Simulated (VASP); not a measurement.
# BaH4 (I4/mmm) in VASP: further runs

BaH4 is run at these levels: PBE; tasks: single point.

Everything below comes from runs of VASP 6.6.1. Logs are shortened: lines on timing, memory, paths and dates and some standing lists are left out, and cuts for length are marked.

### 1 The cell of the first run

Symmetry: I4/mmm, No. 139, tetragonal system. Conventional cell: a = 3.688 Å, b = 3.688 Å, c = 6.252 Å, α = 90.00°, β = 90.00°, γ = 90.00°. Within 3.2 Å of Ba (site symmetry 4/mmm) lie 18 H at 2.42 to 2.66 Å. H (site symmetry -4m2) has 12 H at 2.12 to 2.78 Å and 4 Ba at 2.42 Å within 2.8 Å. H (site symmetry 4mm) has 1 H at 1.03 Å within 1.4 Å.

### 2 Single point, PBE

The input, INCAR:

```
SYSTEM = BaH4
PREC     = Accurate       ! precision mode
ENCUT    = 500            ! plane-wave cutoff, eV
EDIFF    = 1E-6           ! SCF threshold, eV
ISMEAR   = 0              ! smearing method
SIGMA    = 0.03           ! smearing width, eV
LREAL    = .False.        ! projectors in reciprocal space
LASPH    = .True.         ! aspherical terms in the spheres
NELM     = 120            ! most SCF steps
ALGO     = Normal         ! electronic algorithm
ISIF     = 2              ! what is computed and relaxed
LWAVE    = .False.        ! write WAVECAR
LCHARG   = .False.        ! write CHGCAR
GGA      = PE             ! functional
NBANDS   = 15             ! bands
GGA_COMPAT= .False.
```

The input, KPOINTS:

```
regular mesh
0
Gamma
  10 10 10
  0 0 0
```

The input, POSCAR:

```
BaH4
1.0
   -1.8441529440      1.8441529440      3.1262497788
    1.8441529440     -1.8441529440      3.1262497788
    1.8441529440      1.8441529440     -3.1262497788
Ba H
1 4
Direct
    0.0000000000      0.0000000000      0.0000000000
    0.7500000000      0.2500000000      0.5000000000
    0.2500000000      0.7500000000      0.5000000000
    0.4172946727      0.4172946727      0.0000000000
    0.5827053273      0.5827053273      0.0000000000
```

Potentials or basis: VASP PAW PBE potentials, release 64 (Ba_sv, H).

The run is started by

```console
cat potpaw_PBE.64/Ba_sv/POTCAR potpaw_PBE.64/H/POTCAR > POTCAR
mpirun -np 1 vasp_std > vasp.out
```

OUTCAR:

```text
SYSTEM = BaH4
   PREC = Accurate
   ENCUT = 500
   EDIFF = 1E-6
   ISMEAR = 0
   LREAL = .False.
   LASPH = .True.
   NELM = 120
   ISIF = 2
   GGA = PE

 ion  position               nearest neighbor table
   1  0.000  0.000  0.000-   2 2.42   3 2.42   2 2.42   3 2.42   2 2.42   3 2.42   2 2.42   3 2.42
                             4 2.61   5 2.61   5 2.66   5 2.66   5 2.66   4 2.66   5 2.66   4 2.66
   2  0.750  0.250  0.500-   1 2.42   1 2.42   1 2.42   1 2.42
   3  0.250  0.750  0.500-   1 2.42   1 2.42   1 2.42   1 2.42
   4  0.417  0.417  0.000-   1 2.61   1 2.66   1 2.66   1 2.66   1 2.66
   5  0.583  0.583  0.000-   1 2.61   1 2.66   1 2.66   1 2.66   1 2.66

  LATTYP: Found a body centered tetragonal cell.
 ALAT       =     3.6883058880
 C/A-ratio  =     1.6952226164

  Lattice vectors:

 A1 = (  -1.8441529440,   1.8441529440,   3.1262497788)
 A2 = (   1.8441529440,  -1.8441529440,   3.1262497788)
 A3 = (   1.8441529440,   1.8441529440,  -3.1262497788)

Analysis of symmetry for initial positions (statically):
=====================================================================
 Subroutine PRICEL returns:
 Original cell was already a primitive cell.

 Routine SETGRP: Setting up the symmetry group for a
 body centered tetragonal supercell.

 Subroutine GETGRP returns: Found 16 space group operations
 (whereof 16 operations were pure point group operations)
 out of a pool of 16 trial point group operations.

The static configuration has the point symmetry D_4h.

Analysis of symmetry for dynamics (positions and initial velocities):
=====================================================================
 Subroutine PRICEL returns:
 Original cell was already a primitive cell.

 Routine SETGRP: Setting up the symmetry group for a
 body centered tetragonal supercell.

 Subroutine GETGRP returns: Found 16 space group operations
 (whereof 16 operations were pure point group operations)
 out of a pool of 16 trial point group operations.

The dynamic configuration has the point symmetry D_4h.

 Subroutine INISYM returns: Found 16 space group operations
 (whereof 16 operations are pure point group operations),
 and found     1 'primitive' translations

----------------------------------------------------------------------------------------

                                     Primitive cell

  volume of cell :      42.5283

  direct lattice vectors                    reciprocal lattice vectors
    -1.844152944  1.844152944  3.126249779     0.000000000  0.271127187  0.159936037
     1.844152944 -1.844152944  3.126249779     0.271127187  0.000000000  0.159936037
     1.844152944  1.844152944 -3.126249779     0.271127187  0.271127187  0.000000000

  length of vectors
     4.071269807  4.071269807  4.071269807     0.314784827  0.314784827  0.383431745

  position of ions in fractional coordinates (direct lattice)
     0.000000000  0.000000000  0.000000000
     0.750000000  0.250000000  0.500000000
     0.250000000  0.750000000  0.500000000
     0.417294673  0.417294673  0.000000000
     0.582705327  0.582705327  0.000000000

  ion indices of the primitive-cell ions
   primitive index   ion index
                 1           1
                 2           2
                 3           3
                 4           4
                 5           5

----------------------------------------------------------------------------------------

 KPOINTS: regular mesh

Automatic generation of k-mesh.
 Grid dimensions read from file:
 generate k-points for:   10   10   10

 Generating k-lattice:

  Cartesian coordinates                     Fractional coordinates (reciprocal lattice)
     0.000000000  0.027112719  0.015993604     0.100000000  0.000000000  0.000000000
     0.027112719  0.000000000  0.015993604     0.000000000  0.100000000  0.000000000
     0.027112719  0.027112719  0.000000000     0.000000000  0.000000000  0.100000000

  Length of vectors
     0.031478483  0.031478483  0.038343174

  Shift w.r.t. Gamma in fractional coordinates (k-lattice)
     0.000000000  0.000000000  0.000000000

 Subroutine IBZKPT returns following result:
 ===========================================

 Found    102 irreducible k-points:

 Following reciprocal coordinates:
            Coordinates               Weight
  0.000000  0.000000  0.000000      1.000000
  0.100000  0.000000  0.000000      8.000000
  0.200000  0.000000  0.000000      8.000000
  0.300000  0.000000  0.000000      8.000000
  0.400000  0.000000  0.000000      8.000000
  0.500000  0.000000 -0.000000      4.000000
[... 16 lines left out ...]
  0.300000  0.300000 -0.000000      8.000000
  0.400000  0.300000  0.000000     16.000000
 [... further k-points ...]
   k-points           NKPTS =    102   k-points in BZ     NKDIM =    102   number of bands    NBANDS=     15
   number of dos      NEDOS =    301   number of ions     NIONS =      5
   total plane-waves  NPLWV =  27000
   dimension x,y,z NGX =    30 NGY =   30 NGZ =   30
   dimension x,y,z NGXF=    60 NGYF=   60 NGZF=   60
   ions per type =               1   4
   NGX,Y,Z   is equivalent  to a cutoff of  12.25, 12.25, 12.25 a.u.
   NGXF,Y,Z  is equivalent  to a cutoff of  24.50, 24.50, 24.50 a.u.
 SYSTEM =  BaH4
   PREC   = accura    normal or accurate (medium, high low for compatibility)
   ISTART =      0    job   : 0-new  1-cont  2-samecut
   ICHARG =      2    charge: 1-file 2-atom 10-const
   ISPIN  =      1    spin polarized calculation?
   LNONCOLLINEAR =      F non collinear calculations
   LSORBIT =      F    spin-orbit coupling
   LASPH  =      T    aspherical Exc in radial PAW
   ENCUT  =  500.0 eV  36.75 Ry    6.06 a.u.   7.42  7.42  7.42*2*pi/ulx,y,z
   NELM   =    120;   NELMIN=  2; NELMDL= -5     # of ELM steps
   EDIFF  = 0.1E-05   stopping-criterion for ELM
   LREAL  =      F    real-space projection
   EDIFFG = 0.1E-04   stopping-criterion for IOM
   NSW    =      0    number of steps for IOM
   IBRION =     -1    ionic relax: 0-MD 1-quasi-New 2-CG
   NFREE  =      0    steps in history (QN), initial steepest desc. (CG)
   ISIF   =      2    stress and relaxation
   ISYM   =      2    0-nonsym 1-usesym 2-fastsym
   POTIM  = 0.5000    time-step for ionic-motion
   TEBEG  =    0.0;   TEEND  =   0.0 temperature during run
   PSTRESS=    0.0 pullay stress
   NELECT =      14.0000    total number of electrons
   NUPDOWN=      -1.0000    fix difference up-down
   EMIN   =  10.00;   EMAX   =-10.00  energy-range for DOS
   EFERMI =   0.00;   METHOD = LEGACY
   ISMEAR =     0;   SIGMA  =   0.03  broadening in eV -4-tet -1-fermi 0-gaus
   EFERMI_NEDOS =   21; number of points for ismear=-14 and -15
   IALGO  =     38    algorithm
   IMIX   =      4    mixing-type and parameters
     AMIX     =   0.40;   BMIX     =  1.00
     AMIX_MAG =   1.60;   BMIX_MAG =  1.00
  volume/ion in A,a.u.               =       8.51        57.40
  Fermi-wavevector in a.u.,A,eV,Ry     =   1.130381  2.136111 17.385008  1.277762
  Thomas-Fermi vector in A             =   2.267078
   LORBIT       =      0    0 simple, 1 ext, 2 COOP (PROOUT), +10 PAW based schemes
   GGA     = PE    functional components
   LHFCALC =     F    Hartree Fock is set to
   AEXX    =    0.0000 exact exchange contribution
   IVDW    =     0    specifies the selected vdW correction
   LEPSILON=     F    determine dielectric tensor
   LRPA    =     F    only Hartree local field effects (RPA)
 non-spin polarized calculation
 Gauss-broadening in eV      SIGMA  =   0.03
  energy-cutoff  :      500.00
  volume of cell :       42.53
 maximum number of plane-waves:      1099
 NGX is ok and might be reduce to    30

 number of electron      13.9999997 magnetization

 Free energy of the ion-electron system (eV)
  ---------------------------------------------------
  ext. energy  EPLUGINS =         0.00000000
  ---------------------------------------------------
  free energy    TOTEN  =       -14.92317802 eV

  energy without entropy =      -14.92317802  energy(sigma->0) =      -14.92317802

 E-fermi :   3.0082     XC(G=0): -10.2417

 val. band max:        2.7871318511   @ k =   0.5000   0.0000  -0.0000
 cond. band min:       3.3392960047   @ k =   0.3000   0.3000   0.2000
 fundamental gap:      0.5521641536
 Fermi energy:         3.0082075402

 k-point     1 :       0.0000    0.0000    0.0000
  band No.  band energies     occupation
      1     -23.6028      2.00000
      2      -8.1845      2.00000
      3      -8.0758      2.00000
      4      -8.0758      2.00000
      5      -5.4983      2.00000
      6       1.7734      2.00000
      7       2.5064      2.00000
      8       5.2165      0.00000
      9       5.3524      0.00000
     10       6.3616      0.00000
     11       6.3616      0.00000
     12       8.1508      0.00000
     13      10.1227      0.00000
     14      12.8613      0.00000
     15      12.8613      0.00000

 k-point     2 :       0.1000    0.0000    0.0000
  band No.  band energies     occupation
      1     -23.5751      2.00000
      2      -8.5243      2.00000
      3      -8.1975      2.00000
      4      -8.0767      2.00000
      5      -5.0532      2.00000
      6       1.5372      2.00000
      7       2.0537      2.00000
      8       5.0957      0.00000
      9       5.6484      0.00000
     10       6.5075      0.00000
     11       7.3690      0.00000
     12       8.2241      0.00000
     13       9.3814      0.00000
     14      13.5936      0.00000
     15      13.9792      0.00000

 k-point     3 :       0.2000    0.0000    0.0000
  band No.  band energies     occupation
      1     -23.5010      2.00000
      2      -9.3059      2.00000
      3      -8.3012      2.00000
      4      -8.0787      2.00000
      5      -4.2171      2.00000
      6       0.6167      2.00000
      7       1.8044      2.00000
      8       4.8094      0.00000
      9       6.7388      0.00000
     10       6.7930      0.00000
     11       7.9958      0.00000
     12       8.4995      0.00000
     13      10.0243      0.00000
     14      15.0304      0.00000
     15      16.1207      0.00000

 k-point     4 :       0.3000    0.0000    0.0000
  band No.  band energies     occupation
      1     -23.4067      2.00000
      2     -10.0241      2.00000
      3      -8.4199      2.00000
      4      -8.0805      2.00000
      5      -3.4457      2.00000
      6      -0.3967      2.00000
      7       2.0363      2.00000
      8       4.3300      0.00000
      9       6.6140      0.00000
     10       8.0876      0.00000
     11       8.6525      0.00000
     12       9.1009      0.00000
     13      12.3666      0.00000
     14      14.4037      0.00000
     15      17.0202      0.00000
[... 307 lines left out ...]
 k-point    22 :      -0.2000    0.2000    0.0000
  band No.  band energies     occupation
      1     -23.4455      2.00000
      2      -9.3446      2.00000
      3      -8.4897      2.00000
      4      -8.3298      2.00000
      5      -3.9712      2.00000
      6       0.6660      2.00000
      7       1.4607      2.00000
      8       4.2016      0.00000
      9       6.6209      0.00000
     10       6.8489      0.00000
     11       9.6043      0.00000
     12       9.6382      0.00000
     13       9.6524      0.00000
     14      14.2129      0.00000
     15      16.6977      0.00000

 k-point    23 :       0.3000    0.3000   -0.0000
  band No.  band energies     occupation
      1     -23.2396      2.00000
      2      -9.9078      2.00000
      3      -9.3632      2.00000
      4      -8.5944      2.00000
      5      -3.5954      2.00000
      6      -0.1755      2.00000
      7       1.2736      2.00000
      8       5.0005      0.00000
      9       7.9325      0.00000
     10       8.4922      0.00000
     11      10.9483      0.00000
     12      12.5662      0.00000
     13      13.0564      0.00000
     14      13.6249      0.00000
     15      14.7080      0.00000

 k-point    24 :       0.4000    0.3000    0.0000
  band No.  band energies     occupation
      1     -23.1981      2.00000
      2      -9.9786      2.00000
      3      -9.3708      2.00000
      4      -8.6711      2.00000
      5      -3.9349      2.00000
      6      -0.3156      2.00000
      7       1.6929      2.00000
      8       4.7637      0.00000
      9       8.0783      0.00000
     10       9.4204      0.00000
     11      10.6969      0.00000
     12      12.5289      0.00000
     13      13.0997      0.00000
     14      13.8781      0.00000
     15      15.5405      0.00000

 [... further k-points ...]

------------------------ aborting loop because EDIFF is reached ----------------------------------------

  FORCE on cell =-STRESS in cart. coord.  units (eV):
  Direction    XX          YY          ZZ          XY          YZ          ZX
  --------------------------------------------------------------------------------------
  -------------------------------------------------------------------------------------
  Total        6.4784249      6.4784249      4.9464934      0.0000000      0.0000000      0.0000000
  in kB      244.0632986    244.0632986    186.3504659      0.0000000      0.0000000      0.0000000
  external PRESSURE =     224.8256877 kB  Pullay stress =       0.0000000 kB

 VOLUME and BASIS-vectors are now :
 -----------------------------------------------------------------------------
  energy-cutoff  :      500.00
  volume of cell :       42.53
      direct lattice vectors                 reciprocal lattice vectors
    -1.844152944  1.844152944  3.126249779     0.000000000  0.271127187  0.159936037
     1.844152944 -1.844152944  3.126249779     0.271127187  0.000000000  0.159936037
     1.844152944  1.844152944 -3.126249779     0.271127187  0.271127187  0.000000000

 POSITION                                       TOTAL-FORCE (eV/Angst)
 -----------------------------------------------------------------------------------
      0.00000      0.00000      0.00000        -0.000000     -0.000000      0.000000
      0.00000      1.84415      1.56312        -0.000000     -0.000000      0.000000
      1.84415      0.00000      1.56312        -0.000000     -0.000000      0.000000
      0.00000      0.00000      2.60913         0.000000      0.000000      2.805960
      0.00000      0.00000      3.64336         0.000000      0.000000     -2.805960
 -----------------------------------------------------------------------------------
    total drift:                                0.000000      0.000000     -0.000000

  FREE ENERGIE OF THE ION-ELECTRON SYSTEM (eV)
  ---------------------------------------------------
  free  energy   TOTEN  =       -14.9231780184 eV

  energy  without entropy=      -14.9231780184  energy(sigma->0) =      -14.92317802
```

Wall time 34 s (1 thread of Intel Xeon 8481C, shared host); peak memory 0.21 GiB.

Results:

```yaml
Free_energy: -14.9232 eV
Pressure: 22.5 GPa
Largest_force: 2.806 eV/Å
Band_gap_on_the_k_mesh: 0.55 eV (least direct gap 0.96 eV)
```

Forces on the atoms (eV/Å):
```
Ba   0.000  0.000  0.000
H    0.000  0.000  0.000
H    0.000  0.000  0.000
H    0.000  0.000  2.806
H    0.000  0.000 -2.806
```

Caveat: the stress differs along the axes, from 19 to 24 GPa; spin-orbit coupling is left out, which moves the levels of the heavy elements; forces of over 1 eV/Å act on the atoms, so gaps and moduli don't describe the material at rest. A k mesh can miss the band edges.

(Part 1 of 2 ends here.)
